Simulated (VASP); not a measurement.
# AlAs (F-43m) in VASP: further runs

The runs below take AlAs through single point, with PBE exchange alone, PBE.

All numbers are computed with VASP 6.6.1; they aren't measurements. Logs are shortened: lines on timing, memory, paths and dates and some standing lists are left out, and cuts for length are marked.

## Step 1: The cell of the first run

Symmetry: F-43m, No. 216, cubic system. The conventional cell has a = 5.772 Å, b = 5.772 Å, c = 5.772 Å, α = 90.00°, β = 90.00°, γ = 90.00°. Within 3.3 Å of As (site symmetry -43m) lie 4 Al at 2.50 Å. Within 3.3 Å of Al (site symmetry -43m) lie 4 As at 2.50 Å.

## Step 2: Single point, PBE exchange alone

INCAR reads:

```
PREC = Accurate
ENCUT = 500
EDIFF = 1E-6
ISMEAR = -1
SIGMA = 0.05
LREAL = False
LASPH = True
NELM = 120
ALGO = Normal
ISIF = 2
LWAVE = False
LCHARG = True
GGA = PE
ALDAC = 0.0
AGGAC = 0.0
LELF = True
LVHAR = True
NBANDS = 11
GGA_COMPAT = False
```

KPOINTS reads:

```
regular mesh
0
Gamma
  8 8 8
```

POSCAR reads:

```
AlAs
1.0
    0.0000000000      2.8859121326      2.8859121326
    2.8859121326      0.0000000000      2.8859121326
    2.8859121326      2.8859121326      0.0000000000
As Al
1 1
Direct
    0.7500000000      0.7500000000      0.7500000000
    0.0000000000      0.0000000000      0.0000000000
```

Potentials or basis: VASP PAW PBE potentials, release 64 (As, Al).

On the command line:

```
cat potpaw_PBE.64/As/POTCAR potpaw_PBE.64/Al/POTCAR > POTCAR
mpirun -np 1 vasp_std > vasp.out
```

OUTCAR:

```text
PREC = Accurate
   ENCUT = 500
   EDIFF = 1E-6
   ISMEAR = -1
   LREAL = False
   LASPH = True
   NELM = 120
   ISIF = 2
   GGA = PE

 ion  position               nearest neighbor table
   1  0.750  0.750  0.750-   2 2.50   2 2.50   2 2.50   2 2.50
   2  0.000  0.000  0.000-   1 2.50   1 2.50   1 2.50   1 2.50

  LATTYP: Found a face centered cubic cell.
 ALAT       =     5.7718242652

  Lattice vectors:

 A1 = (   0.0000000000,   2.8859121326,   2.8859121326)
 A2 = (   2.8859121326,   0.0000000000,   2.8859121326)
 A3 = (   2.8859121326,   2.8859121326,   0.0000000000)

Analysis of symmetry for initial positions (statically):
=====================================================================
 Subroutine PRICEL returns:
 Original cell was already a primitive cell.

 Routine SETGRP: Setting up the symmetry group for a
 face centered cubic supercell.

 Subroutine GETGRP returns: Found 24 space group operations
 (whereof 24 operations were pure point group operations)
 out of a pool of 48 trial point group operations.

The static configuration has the point symmetry T_d .

Analysis of symmetry for dynamics (positions and initial velocities):
=====================================================================
 Subroutine PRICEL returns:
 Original cell was already a primitive cell.

 Routine SETGRP: Setting up the symmetry group for a
 face centered cubic supercell.

 Subroutine GETGRP returns: Found 24 space group operations
 (whereof 24 operations were pure point group operations)
 out of a pool of 48 trial point group operations.

The dynamic configuration has the point symmetry T_d .

 Subroutine INISYM returns: Found 24 space group operations
 (whereof 24 operations are pure point group operations),
 and found     1 'primitive' translations

----------------------------------------------------------------------------------------

                                     Primitive cell

  volume of cell :      48.0706

  direct lattice vectors                    reciprocal lattice vectors
     0.000000000  2.885912133  2.885912133    -0.173255448  0.173255448  0.173255448
     2.885912133  0.000000000  2.885912133     0.173255448 -0.173255448  0.173255448
     2.885912133  2.885912133  0.000000000     0.173255448  0.173255448 -0.173255448

  length of vectors
     4.081296078  4.081296078  4.081296078     0.300087239  0.300087239  0.300087239

  position of ions in fractional coordinates (direct lattice)
     0.750000000  0.750000000  0.750000000
     0.000000000  0.000000000  0.000000000

  ion indices of the primitive-cell ions
   primitive index   ion index
                 1           1
                 2           2

----------------------------------------------------------------------------------------

 KPOINTS: regular mesh

Automatic generation of k-mesh.
 Grid dimensions read from file:
 generate k-points for:    8    8    8

 Generating k-lattice:

  Cartesian coordinates                     Fractional coordinates (reciprocal lattice)
    -0.021656931  0.021656931  0.021656931     0.125000000  0.000000000  0.000000000
     0.021656931 -0.021656931  0.021656931     0.000000000  0.125000000  0.000000000
     0.021656931  0.021656931 -0.021656931     0.000000000  0.000000000  0.125000000

  Length of vectors
     0.037510905  0.037510905  0.037510905

  Shift w.r.t. Gamma in fractional coordinates (k-lattice)
     0.000000000  0.000000000  0.000000000

 Subroutine IBZKPT returns following result:
 ===========================================

 Found     29 irreducible k-points:

 Following reciprocal coordinates:
            Coordinates               Weight
  0.000000  0.000000  0.000000      1.000000
  0.125000  0.000000  0.000000      8.000000
  0.250000  0.000000  0.000000      8.000000
  0.375000  0.000000  0.000000      8.000000
  0.500000  0.000000  0.000000      4.000000
  0.125000  0.125000  0.000000      6.000000
[... 16 lines left out ...]
  0.500000  0.250000  0.125000     48.000000
 -0.375000  0.250000  0.125000     24.000000
 [... further k-points ...]
   k-points           NKPTS =     29   k-points in BZ     NKDIM =     29   number of bands    NBANDS=     11
   number of dos      NEDOS =    301   number of ions     NIONS =      2
   total plane-waves  NPLWV =  27000
   dimension x,y,z NGX =    30 NGY =   30 NGZ =   30
   dimension x,y,z NGXF=    60 NGYF=   60 NGZF=   60
   ions per type =               1   1
   NGX,Y,Z   is equivalent  to a cutoff of  12.22, 12.22, 12.22 a.u.
   NGXF,Y,Z  is equivalent  to a cutoff of  24.44, 24.44, 24.44 a.u.
 SYSTEM =  unknown system
   PREC   = accura    normal or accurate (medium, high low for compatibility)
   ISTART =      0    job   : 0-new  1-cont  2-samecut
   ICHARG =      2    charge: 1-file 2-atom 10-const
   ISPIN  =      1    spin polarized calculation?
   LNONCOLLINEAR =      F non collinear calculations
   LSORBIT =      F    spin-orbit coupling
   LASPH  =      T    aspherical Exc in radial PAW
   ENCUT  =  500.0 eV  36.75 Ry    6.06 a.u.   7.44  7.44  7.44*2*pi/ulx,y,z
   NELM   =    120;   NELMIN=  2; NELMDL= -5     # of ELM steps
   EDIFF  = 0.1E-05   stopping-criterion for ELM
   LREAL  =      F    real-space projection
   EDIFFG = 0.1E-04   stopping-criterion for IOM
   NSW    =      0    number of steps for IOM
   IBRION =     -1    ionic relax: 0-MD 1-quasi-New 2-CG
   NFREE  =      0    steps in history (QN), initial steepest desc. (CG)
   ISIF   =      2    stress and relaxation
   ISYM   =      2    0-nonsym 1-usesym 2-fastsym
   POTIM  = 0.5000    time-step for ionic-motion
   TEBEG  =    0.0;   TEEND  =   0.0 temperature during run
   PSTRESS=    0.0 pullay stress
   NELECT =       8.0000    total number of electrons
   NUPDOWN=      -1.0000    fix difference up-down
   EMIN   =  10.00;   EMAX   =-10.00  energy-range for DOS
   EFERMI =   0.00;   METHOD = LEGACY
   ISMEAR =    -1;   SIGMA  =   0.05  broadening in eV -4-tet -1-fermi 0-gaus
   EFERMI_NEDOS =   21; number of points for ismear=-14 and -15
   IALGO  =     38    algorithm
   IMIX   =      4    mixing-type and parameters
     AMIX     =   0.40;   BMIX     =  1.00
     AMIX_MAG =   1.60;   BMIX_MAG =  1.00
  volume/ion in A,a.u.               =      24.04       162.20
  Fermi-wavevector in a.u.,A,eV,Ry     =   0.900489  1.701677 11.032697  0.810880
  Thomas-Fermi vector in A             =   2.023453
   LORBIT       =      0    0 simple, 1 ext, 2 COOP (PROOUT), +10 PAW based schemes
   GGA     = PE    functional components
   LHFCALC =     F    Hartree Fock is set to
   AEXX    =    0.0000 exact exchange contribution
   IVDW    =     0    specifies the selected vdW correction
   LEPSILON=     F    determine dielectric tensor
   LRPA    =     F    only Hartree local field effects (RPA)
 non-spin polarized calculation
  energy-cutoff  :      500.00
  volume of cell :       48.07
 maximum number of plane-waves:      1243
 NGX is ok and might be reduce to    30
   NGX = 15   NGY = 15   NGZ = 15

 number of electron       7.9999999 magnetization

 Free energy of the ion-electron system (eV)
  ---------------------------------------------------
  ext. energy  EPLUGINS =         0.00000000
  ---------------------------------------------------
  free energy    TOTEN  =        -6.76105506 eV

  energy without entropy =       -6.76105506  energy(sigma->0) =       -6.76105506

 E-fermi :   5.7009     XC(G=0):  -7.2316

 val. band max:        4.8319603096   @ k =   0.0000   0.0000   0.0000
 cond. band min:       6.5252894580   @ k =   0.0000   0.0000   0.0000
 fundamental gap:      1.6933291484
 Fermi energy:         5.7009171665

 k-point     1 :       0.0000    0.0000    0.0000
  band No.  band energies     occupation
      1      -6.6918      2.00000
      2       4.8320      2.00000
      3       4.8320      2.00000
      4       4.8320      2.00000
      5       6.5253      0.00000
      6       9.0822      0.00000
      7       9.0822      0.00000
      8       9.0822      0.00000
      9      13.6413      0.00000
     10      13.8129      0.00000
     11      13.8129      0.00000

 k-point     2 :       0.1250    0.0000    0.0000
  band No.  band energies     occupation
      1      -6.5517      2.00000
      2       3.4334      2.00000
      3       4.6821      2.00000
      4       4.6821      2.00000
      5       7.3417      0.00000
      6       9.3472      0.00000
      7       9.3472      0.00000
      8       9.4290      0.00000
      9      13.2762      0.00000
     10      13.2762      0.00000
     11      14.3418      0.00000

 k-point     3 :       0.2500    0.0000    0.0000
  band No.  band energies     occupation
      1      -6.1658      2.00000
      2       1.5860      2.00000
      3       4.3831      2.00000
      4       4.3831      2.00000
      5       7.2815      0.00000
      6       9.7027      0.00000
      7       9.7027      0.00000
      8      11.0602      0.00000
      9      13.1682      0.00000
     10      13.1682      0.00000
     11      14.3306      0.00000

 k-point     4 :       0.3750    0.0000    0.0000
  band No.  band energies     occupation
      1      -5.6757      2.00000
      2       0.1485      2.00000
      3       4.1416      2.00000
      4       4.1416      2.00000
      5       6.9697      0.00000
      6       9.6554      0.00000
      7       9.6554      0.00000
      8      12.5772      0.00000
      9      14.3581      0.00000
     10      14.3581      0.00000
     11      14.4114      0.00000

 k-point     5 :       0.5000    0.0000    0.0000
  band No.  band energies     occupation
      1      -5.4204      2.00000
      2      -0.4312      2.00000
      3       4.0534      2.00000
      4       4.0534      2.00000
      5       6.8466      0.00000
      6       9.5654      0.00000
      7       9.5654      0.00000
      8      12.7714      0.00000
      9      15.7556      0.00000
     10      16.2323      0.00000
     11      16.2323      0.00000
[... 211 lines left out ...]
 k-point    21 :       0.5000    0.5000    0.0000
  band No.  band energies     occupation
      1      -4.9278      2.00000
      2      -0.3791      2.00000
      3       2.8147      2.00000
      4       2.8147      2.00000
      5       6.5816      0.00000
      6       7.2323      0.00000
      7      14.7814      0.00000
      8      14.7814      0.00000
      9      16.1364      0.00000
     10      17.1136      0.00000
     11      17.1136      0.00000

 k-point    22 :       0.3750    0.2500    0.1250
  band No.  band energies     occupation
      1      -5.8444      2.00000
      2       1.1830      2.00000
      3       3.0388      2.00000
      4       3.9243      2.00000
      5       8.4644      0.00000
      6       8.8865      0.00000
      7      10.2321      0.00000
      8      11.2089      0.00000
      9      12.8941      0.00000
     10      15.1247      0.00000
     11      16.6145      0.00000

 k-point    23 :       0.5000    0.2500    0.1250
  band No.  band energies     occupation
      1      -5.4063      2.00000
      2       0.2491      2.00000
      3       2.4863      2.00000
      4       3.5789      2.00000
      5       8.4773      0.00000
      6       9.2924      0.00000
      7      10.5723      0.00000
      8      11.5974      0.00000
      9      14.0100      0.00000
     10      15.2117      0.00000
     11      16.9098      0.00000

 k-point    24 :      -0.3750    0.2500    0.1250
  band No.  band energies     occupation
      1      -5.1849      2.00000
      2      -0.1816      2.00000
      3       2.3367      2.00000
      4       3.4135      2.00000
      5       8.4317      0.00000
      6       9.1775      0.00000
      7      11.3437      0.00000
      8      12.3708      0.00000
      9      13.0812      0.00000
     10      15.7579      0.00000
     11      16.9523      0.00000

 [... further k-points ...]
[... 5 lines left out ...]
  --------------------------------------------------------------------------------------
  -------------------------------------------------------------------------------------
  Total        1.7974763      1.7974763      1.7974763      0.0000000      0.0000000     -0.0000000
  in kB       59.9093292     59.9093292     59.9093292      0.0000000      0.0000000     -0.0000000
  external PRESSURE =      59.9093292 kB  Pullay stress =       0.0000000 kB

 VOLUME and BASIS-vectors are now :
 -----------------------------------------------------------------------------
  energy-cutoff  :      500.00
  volume of cell :       48.07
      direct lattice vectors                 reciprocal lattice vectors
     0.000000000  2.885912133  2.885912133    -0.173255448  0.173255448  0.173255448
     2.885912133  0.000000000  2.885912133     0.173255448 -0.173255448  0.173255448
     2.885912133  2.885912133  0.000000000     0.173255448  0.173255448 -0.173255448

 POSITION                                       TOTAL-FORCE (eV/Angst)
 -----------------------------------------------------------------------------------
      4.32887      4.32887      4.32887         0.000000      0.000000      0.000000
      0.00000      0.00000      0.00000        -0.000000     -0.000000     -0.000000
 -----------------------------------------------------------------------------------
    total drift:                                0.000000      0.000000     -0.000000

  FREE ENERGIE OF THE ION-ELECTRON SYSTEM (eV)
  ---------------------------------------------------
  free  energy   TOTEN  =        -6.7610550598 eV

  energy  without entropy=       -6.7610550589  energy(sigma->0) =       -6.76105506
```

Wall time 31 s (1 thread of AMD EPYC 7R13, shared host); peak memory 0.14 GiB.

What came out:

* Free energy: -6.7611 eV
* Pressure: 6.0 GPa
* Band gap on the k mesh: 1.69 eV, direct

Levels at points of the mesh, in eV from the valence-band top:
| k point | band 2 | band 3 | band 4 | band 5 | band 6 | band 7 |
| --- | --- | --- | --- | --- | --- | --- |
| (0.00, 0.00, 0.00) | 0.00 | 0.00 | 0.00 | 1.69 | 4.25 | 4.25 |
| (0.50, 0.00, 0.00) | -5.26 | -0.78 | -0.78 | 2.01 | 4.73 | 4.73 |
| (0.50, 0.50, 0.00) | -5.21 | -2.02 | -2.02 | 1.75 | 2.40 | 9.95 |

[end of part 1 of 2]
